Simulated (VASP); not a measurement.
# SiNi2 (P6_3/mmc) in VASP: single point with r2SCAN

Aim: the single point of SiNi2 with r2SCAN.

Program: VASP 6.6.1. These are calculated values, not measurements. Logs are shortened: lines on timing, memory, paths and dates and some standing lists are left out, and cuts for length are marked.

**1. The cell of the first run**

The structure is hexagonal, space group P6_3/mmc (No. 194). The conventional cell has a = 3.873 Å, b = 3.873 Å, c = 4.916 Å, α = 90.00°, β = 90.00°, γ = 120.00°. Si (site symmetry -6m2) has 11 Ni at 2.24 to 2.55 Å within 3.0 Å. Within 3.0 Å of Ni (site symmetry -6m2) lie 5 Si at 2.24 to 2.46 Å and 6 Ni at 2.55 Å. Within 3.2 Å of Ni (site symmetry -3m) lie 8 Ni at 2.46 to 2.55 Å and 6 Si at 2.55 Å.

**2. Single point, r2SCAN, collinear spin, ferromagnetic start**

POSCAR

```
SiNi2
1.0
    3.8726118700      0.0000000000      0.0000000000
   -1.9363059300      3.3537802600      0.0000000000
    0.0000000000      0.0000000000      4.9162059300
Si Ni
2 4
Direct
    0.6666666700      0.3333333300      0.2500000000
    0.3333333300      0.6666666700      0.7500000000
    0.3333333300      0.6666666700      0.2500000000
    0.6666666700      0.3333333300      0.7500000000
    0.0000000000      0.0000000000      0.5000000000
    0.0000000000      0.0000000000      0.0000000000
```

INCAR.step1

```
SYSTEM = SiNi2
PREC = Accurate ; ENCUT = 660
ISMEAR = 0 ; SIGMA = 0.1
LREAL = .False. ; LASPH = .True.
NELM = 200 ; ISPIN = 2
MAGMOM = 0 0 1 1 1 1 ; LMAXMIX = 4
NBANDS = 37 ; GGA = PE
ALGO = Normal ; EDIFF = 1E-5
LWAVE = .True. ; LCHARG = .False.
GGA_COMPAT = .False.
```

INCAR.step2

```
SYSTEM = SiNi2
PREC = Accurate ; ENCUT = 660
EDIFF = 1E-6 ; ISMEAR = 0
SIGMA = 0.1 ; LREAL = .False.
LASPH = .True. ; NELM = 200
ALGO = Normal ; ISIF = 2
LWAVE = .False. ; LCHARG = .False.
ISPIN = 2 ; MAGMOM = 0 0 1 1 1 1
LORBIT = 11 ; LMAXMIX = 4
METAGGA = R2SCAN ; LMIXTAU = .True.
NBANDS = 37 ; ISTART = 1
GGA_COMPAT = .False.
```

KPOINTS

```
Automatic mesh
0
Gamma
  6 6 4
  0 0 0
```

Potentials or basis: VASP PAW PBE potentials, release 64 (Si, Ni).

Command:

```bash
cat potpaw_PBE.64/Si/POTCAR potpaw_PBE.64/Ni/POTCAR > POTCAR
cp INCAR.step1 INCAR
mpirun -np 1 vasp_std > vasp.out
cp INCAR.step2 INCAR
mpirun -np 1 vasp_std > vasp.out
```

OUTCAR:

```text
SYSTEM = SiNi2
   PREC = Accurate
   ENCUT = 660
   EDIFF = 1E-6
   ISMEAR = 0
   LREAL = .False.
   LASPH = .True.
   NELM = 200
   ISIF = 2
   ISPIN = 2
   LORBIT = 11
   METAGGA = R2SCAN
   ISTART = 1

 ion  position               nearest neighbor table
   1  0.667  0.333  0.250-   3 2.24   3 2.24   3 2.24   4 2.46   4 2.46   5 2.55   6 2.55   5 2.55
                             6 2.55   5 2.55   6 2.55
   2  0.333  0.667  0.750-   4 2.24   4 2.24   4 2.24   3 2.46   3 2.46   5 2.55   6 2.55   6 2.55
                             5 2.55   6 2.55   5 2.55
   3  0.333  0.667  0.250-   1 2.24   1 2.24   1 2.24   2 2.46   2 2.46   5 2.55   6 2.55   6 2.55
                             5 2.55   6 2.55   5 2.55
   4  0.667  0.333  0.750-   2 2.24   2 2.24   2 2.24   1 2.46   1 2.46   5 2.55   6 2.55   5 2.55
                             6 2.55   5 2.55   6 2.55
   5  0.000  0.000  0.500-   6 2.46   6 2.46   3 2.55   4 2.55   1 2.55   2 2.55   2 2.55   3 2.55
                             1 2.55   4 2.55   1 2.55   4 2.55   2 2.55   3 2.55
   6  0.000  0.000  0.000-   5 2.46   5 2.46   3 2.55   4 2.55   1 2.55   2 2.55   2 2.55   3 2.55
                             1 2.55   4 2.55   1 2.55   4 2.55   2 2.55   3 2.55

  LATTYP: Found a hexagonal cell.
 ALAT       =     3.8726118700
 C/A-ratio  =     1.2694806748

  Lattice vectors:

 A1 = (   3.8726118700,   0.0000000000,   0.0000000000)
 A2 = (  -1.9363059300,   3.3537802600,   0.0000000000)
 A3 = (   0.0000000000,   0.0000000000,   4.9162059300)

Analysis of symmetry for initial positions (statically):
=====================================================================
 Subroutine PRICEL returns:
 Original cell was already a primitive cell.

 Routine SETGRP: Setting up the symmetry group for a
 hexagonal supercell.

 Subroutine GETGRP returns: Found 24 space group operations
 (whereof 12 operations were pure point group operations)
 out of a pool of 24 trial point group operations.

The static configuration has the point symmetry D_3d.
 The point group associated with its full space group is D_6h.

Analysis of symmetry for dynamics (positions and initial velocities):
=====================================================================
 Subroutine PRICEL returns:
 Original cell was already a primitive cell.

 Routine SETGRP: Setting up the symmetry group for a
 hexagonal supercell.

 Subroutine GETGRP returns: Found 24 space group operations
 (whereof 12 operations were pure point group operations)
 out of a pool of 24 trial point group operations.

The dynamic configuration has the point symmetry D_3d.
 The point group associated with its full space group is D_6h.

Analysis of structural, dynamic, and magnetic symmetry:
=====================================================================
 Subroutine PRICEL returns:
 Original cell was already a primitive cell.

 Routine SETGRP: Setting up the symmetry group for a
 hexagonal supercell.

 Subroutine GETGRP returns: Found 24 space group operations
 (whereof 12 operations were pure point group operations)
 out of a pool of 24 trial point group operations.

The overall configuration has the point symmetry D_3d.
 The point group associated with its full space group is D_6h.

 Subroutine INISYM returns: Found 24 space group operations
 (whereof 12 operations are pure point group operations),
 and found     1 'primitive' translations

----------------------------------------------------------------------------------------

                                     Primitive cell

  volume of cell :      63.8511

  direct lattice vectors                    reciprocal lattice vectors
     3.872611870  0.000000000  0.000000000     0.258223657  0.149085498  0.000000000
    -1.936305930  3.353780260  0.000000000     0.000000000  0.298170996  0.000000000
     0.000000000  0.000000000  4.916205930     0.000000000  0.000000000  0.203408892

  length of vectors
     3.872611870  3.872611869  4.916205930     0.298170996  0.298170996  0.203408892

  position of ions in fractional coordinates (direct lattice)
     0.666666670  0.333333330  0.250000000
     0.333333330  0.666666670  0.750000000
     0.333333330  0.666666670  0.250000000
     0.666666670  0.333333330  0.750000000
     0.000000000  0.000000000  0.500000000
     0.000000000  0.000000000  0.000000000

[... 57 lines left out ...]
  0.333333  0.333333  0.500000      2.000000
   k-points           NKPTS =     21   k-points in BZ     NKDIM =     21   number of bands    NBANDS=     37
   number of dos      NEDOS =    301   number of ions     NIONS =      6
   total plane-waves  NPLWV =  43008
   dimension x,y,z NGX =    32 NGY =   32 NGZ =   42
   dimension x,y,z NGXF=    64 NGYF=   64 NGZF=   84
   ions per type =               2   4
   NGX,Y,Z   is equivalent  to a cutoff of  13.74, 13.74, 14.20 a.u.
   NGXF,Y,Z  is equivalent  to a cutoff of  27.47, 27.47, 28.41 a.u.
 SYSTEM =  SiNi2
   PREC   = accura    normal or accurate (medium, high low for compatibility)
   ISTART =      1    job   : 0-new  1-cont  2-samecut
   ICHARG =      0    charge: 1-file 2-atom 10-const
   ISPIN  =      2    spin polarized calculation?
   LNONCOLLINEAR =      F non collinear calculations
   LSORBIT =      F    spin-orbit coupling
   LASPH  =      T    aspherical Exc in radial PAW
   ENCUT  =  660.0 eV  48.51 Ry    6.96 a.u.   8.11  8.11 10.30*2*pi/ulx,y,z
   NELM   =    200;   NELMIN=  2; NELMDL=  0     # of ELM steps
   EDIFF  = 0.1E-05   stopping-criterion for ELM
   LREAL  =      F    real-space projection
   EDIFFG = 0.1E-04   stopping-criterion for IOM
   NSW    =      0    number of steps for IOM
   IBRION =     -1    ionic relax: 0-MD 1-quasi-New 2-CG
   NFREE  =      0    steps in history (QN), initial steepest desc. (CG)
   ISIF   =      2    stress and relaxation
   ISYM   =      2    0-nonsym 1-usesym 2-fastsym
   POTIM  = 0.5000    time-step for ionic-motion
   TEBEG  =    0.0;   TEEND  =   0.0 temperature during run
   PSTRESS=    0.0 pullay stress
   NELECT =      48.0000    total number of electrons
   NUPDOWN=      -1.0000    fix difference up-down
   EMIN   =  10.00;   EMAX   =-10.00  energy-range for DOS
   EFERMI =   0.00;   METHOD = LEGACY
   ISMEAR =     0;   SIGMA  =   0.10  broadening in eV -4-tet -1-fermi 0-gaus
   EFERMI_NEDOS =   21; number of points for ismear=-14 and -15
   IALGO  =     38    algorithm
   IMIX   =      4    mixing-type and parameters
     AMIX     =   0.40;   BMIX     =  1.00
     AMIX_MAG =   1.60;   BMIX_MAG =  1.00
  volume/ion in A,a.u.               =      10.64        71.81
  Fermi-wavevector in a.u.,A,eV,Ry     =   1.488558  2.812966 30.147847  2.215804
  Thomas-Fermi vector in A             =   2.601577
   LORBIT       =     11    0 simple, 1 ext, 2 COOP (PROOUT), +10 PAW based schemes
   METAGGA = R2SCAN    functional components
   LHFCALC =     F    Hartree Fock is set to
   AEXX    =    0.0000 exact exchange contribution
   IVDW    =     0    specifies the selected vdW correction
   LEPSILON=     F    determine dielectric tensor
   LRPA    =     F    only Hartree local field effects (RPA)
 spin polarized calculation
 Gauss-broadening in eV      SIGMA  =   0.10
  energy-cutoff  :      660.00
  volume of cell :       63.85
 maximum number of plane-waves:      2484
   NGX = 17   NGY = 17   NGZ = 21

 number of electron      47.9999984 magnetization       0.0000151

 Free energy of the ion-electron system (eV)
  ---------------------------------------------------
  ext. energy  EPLUGINS =         0.00000000
  ---------------------------------------------------
  free energy    TOTEN  =       -68.29645716 eV

  energy without entropy =      -68.28424705  energy(sigma->0) =      -68.29035210

 E-fermi :  11.3225     XC(G=0): -14.1527

 val. band max:       11.2259309173   @ k =   0.1667   0.1667   0.0000
 cond. band min:      11.3506378547   @ k =   0.1667  -0.0000   0.0000
 fundamental gap:      0.1247069374
 Fermi energy:        11.3225488289

 spin component 1

 k-point     1 :       0.0000    0.0000    0.0000
  band No.  band energies     occupation
      1      -2.0436      1.00000
      2       2.7450      1.00000
      3       4.4425      1.00000
      4       5.9113      1.00000
      5       5.9113      1.00000
      6       7.1706      1.00000
[... 808 lines left out ...]
     35      20.6452      0.00000
     36      20.6452      0.00000
 Fermi energy:        11.3225488289

 spin component 2

 k-point     1 :       0.0000    0.0000    0.0000
  band No.  band energies     occupation
      1      -2.0436      1.00000
      2       2.7450      1.00000
      3       4.4425      1.00000
      4       5.9113      1.00000
      5       5.9113      1.00000
      6       7.1706      1.00000
[... 808 lines left out ...]
     35      20.6452      0.00000
     36      20.6452      0.00000
 [bands above 36 left out]

------------------------ aborting loop because EDIFF is reached ----------------------------------------

  FORCE on cell =-STRESS in cart. coord.  units (eV):
  Direction    XX          YY          ZZ          XY          YZ          ZX
  --------------------------------------------------------------------------------------
  -------------------------------------------------------------------------------------
  Total       -0.0852757     -0.0852757      0.2974109     -0.0000000      0.0000000      0.0000000
  in kB       -2.1397695     -2.1397695      7.4627487     -0.0000000      0.0000000      0.0000000
  external PRESSURE =       1.0610699 kB  Pullay stress =       0.0000000 kB

 VOLUME and BASIS-vectors are now :
 -----------------------------------------------------------------------------
  energy-cutoff  :      660.00
  volume of cell :       63.85
      direct lattice vectors                 reciprocal lattice vectors
     3.872611870  0.000000000  0.000000000     0.258223657  0.149085498  0.000000000
    -1.936305930  3.353780260  0.000000000     0.000000000  0.298170996  0.000000000
     0.000000000  0.000000000  4.916205930     0.000000000  0.000000000  0.203408892

 POSITION                                       TOTAL-FORCE (eV/Angst)
 -----------------------------------------------------------------------------------
      1.93631      1.11793      1.22905        -0.000000      0.000000      0.000000
     -0.00000      2.23585      3.68715         0.000000     -0.000000      0.000000
     -0.00000      2.23585      1.22905        -0.000000      0.000000      0.000000
      1.93631      1.11793      3.68715         0.000000     -0.000000      0.000000
      0.00000      0.00000      2.45810        -0.000000      0.000000      0.000000
      0.00000      0.00000      0.00000        -0.000000      0.000000      0.000000
 -----------------------------------------------------------------------------------
    total drift:                                0.000000     -0.000000      0.000000

  FREE ENERGIE OF THE ION-ELECTRON SYSTEM (eV)
  ---------------------------------------------------
  free  energy   TOTEN  =       -68.2964571567 eV

  energy  without entropy=      -68.2842470529  energy(sigma->0) =      -68.29035210

 total charge

# of ion       s       p       d       tot
------------------------------------------
    1        0.712   0.896   0.000   1.608
    2        0.712   0.896   0.000   1.608
    3        0.533   0.660   8.545   9.738
    4        0.533   0.660   8.545   9.738
    5        0.447   0.579   8.460   9.487
    6        0.447   0.579   8.460   9.487
--------------------------------------------------
tot          3.385   4.271  34.010  41.666

 magnetization (x)

# of ion       s       p       d       tot
------------------------------------------
    1        0.000   0.000   0.000   0.000
    2        0.000   0.000   0.000   0.000
    3       -0.000  -0.000  -0.000  -0.000
    4       -0.000  -0.000  -0.000  -0.000
    5       -0.000  -0.000   0.000   0.000
    6       -0.000  -0.000   0.000   0.000
--------------------------------------------------
tot         -0.000  -0.000   0.000   0.000
```

Run time: 11 min. Hardware: 1 thread of Oxide Virtual Turin-like, shared host; peak memory 0.27 GiB.

Results:

| Quantity | Value |
| --- | --- |
| Free energy | -68.2965 eV |
| Pressure | 0.1 GPa |
| Band gap on the k mesh | zero (filled and empty bands overlap) |
| Net moment | 0.00 μB per cell |
| Valence electrons inside the program's atomic spheres | Si 1.61; Ni 9.74, 9.49 (each value once) |

Stress tensor (GPa, compression positive):
```
-0.21  0.00  0.00
 0.00 -0.21  0.00
 0.00  0.00  0.75
```

Levels at points of the mesh, in eV from the Fermi level:
Spin up:
| k point | band 20 | band 21 | band 22 | band 23 | band 24 | band 25 | band 26 | band 27 | band 28 | band 29 |
| --- | --- | --- | --- | --- | --- | --- | --- | --- | --- | --- |
| (0.00, 0.00, 0.00) | -1.23 | -0.63 | -0.63 | 0.15 | 2.88 | 2.88 | 2.99 | 2.99 | 3.13 | 3.60 |
| (0.50, 0.00, 0.00) | -1.54 | -1.33 | -1.25 | -1.07 | -0.68 | -0.57 | 1.39 | 1.95 | 3.23 | 3.97 |
| (0.00, 0.00, 0.50) | -1.29 | -1.29 | -1.29 | 2.53 | 2.53 | 3.49 | 3.49 | 3.49 | 3.49 | 4.54 |
| (0.50, 0.00, 0.50) | -1.74 | -1.30 | -1.30 | -0.93 | -0.93 | 1.02 | 1.02 | 3.19 | 3.19 | 6.15 |
Spin down:
```csv
k point,band 22,band 23,band 24,band 25,band 26,band 27
"(0.00, 0.00, 0.00)",-0.63,0.15,2.88,2.88,2.99,2.99
"(0.50, 0.00, 0.00)",-1.25,-1.07,-0.68,-0.57,1.39,1.95
"(0.00, 0.00, 0.50)",-1.29,2.53,2.53,3.49,3.49,3.49
"(0.50, 0.00, 0.50)",-1.30,-0.93,-0.93,1.02,1.02,3.19
```

Caveat: the moments typed at the start vanished in this run; the PAW data sets were made with another functional, which shifts forces and pressure a little.

The gap in the log of VASP goes by the Fermi energy; the results here count the filled bands.